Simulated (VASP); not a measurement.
Set up this calculation in VASP 6.6.1, as the native input.

```
Task                   : relaxation of cell and atoms
Functional             : PBE
Potentials or basis    : VASP PAW PBE potentials, release 64 (K_sv, Na_pv, H, Cl)
Cutoff                 : 500 eV
k mesh                 : 4 × 4 × 3
Occupations            : gaussian, width 0.15 eV
Spin                   : no spin polarisation
Dipole correction      : no
Further INCAR settings : ALGO = Normal; EDIFF = 1e-07; IBRION = 2; EDIFFG = -0.08; NSW = 36; ISIF = 3
```

The structure of KNaHCl lies in POSCAR:

```
KNaHCl
1.0
    4.0272716000      0.0000000000      0.0000000000
    0.0000000000      4.0272716000      0.0000000000
    0.0000000000      0.0000000000      6.0886450100
K Na H Cl
1 1 1 1
Direct
    0.5000000000      0.5000000000      0.5000000000
    0.0000000000      0.0000000000      0.0000000000
    0.0000000000      0.0000000000      0.5000000000
    0.5000000000      0.5000000000      0.0000000000
```

The cell was generated, and may not be a known phase.

These files were run (other wordings do the same):

INCAR

```
SYSTEM = KNaHCl
PREC = Accurate ; ENCUT = 500
EDIFF = 1E-7 ; ISMEAR = 0
SIGMA = 0.15 ; LREAL = .False.
LASPH = .True. ; NELM = 120
ALGO = Normal ; ISIF = 3
LWAVE = .False. ; LCHARG = .False.
GGA = PE ; IBRION = 2
NSW = 36 ; EDIFFG = -0.08
GGA_COMPAT = .False. ; NELMIN = 4
```

KPOINTS

```
Automatic mesh
0
Gamma
  4 4 3
  0 0 0
```

Potentials or basis: VASP PAW PBE potentials, release 64 (K_sv, Na_pv, H, Cl).

Launch:

```bash
$ cat potpaw_PBE.64/K_sv/POTCAR potpaw_PBE.64/Na_pv/POTCAR potpaw_PBE.64/H/POTCAR potpaw_PBE.64/Cl/POTCAR > POTCAR
$ mpirun -np 1 vasp_std > vasp.out
```

Results of the run:

```json
{
  "Relaxed volume": "24.50 Å³/atom",
  "Relaxed cell": "a = 4.010 Å, b = 4.010 Å, c = 6.094 Å, α = 90.00°, β = 90.00°, γ = 90.00°",
  "Space group after relaxing (to 0.1 Å)": "P4/mmm (No. 123)",
  "Energy gained by relaxing": "0.6 meV/atom",
  "Ionic steps": "2",
  "Pressure after relaxing": "-0.2 GPa",
  "Band gap on the k mesh": "3.00 eV (least direct gap 3.85 eV)"
}
```

Run time: 37 s on 1 thread of Intel(R) Xeon(R) Processor (Emerald Rapids), on a shared host, peak memory 0.21 GiB.
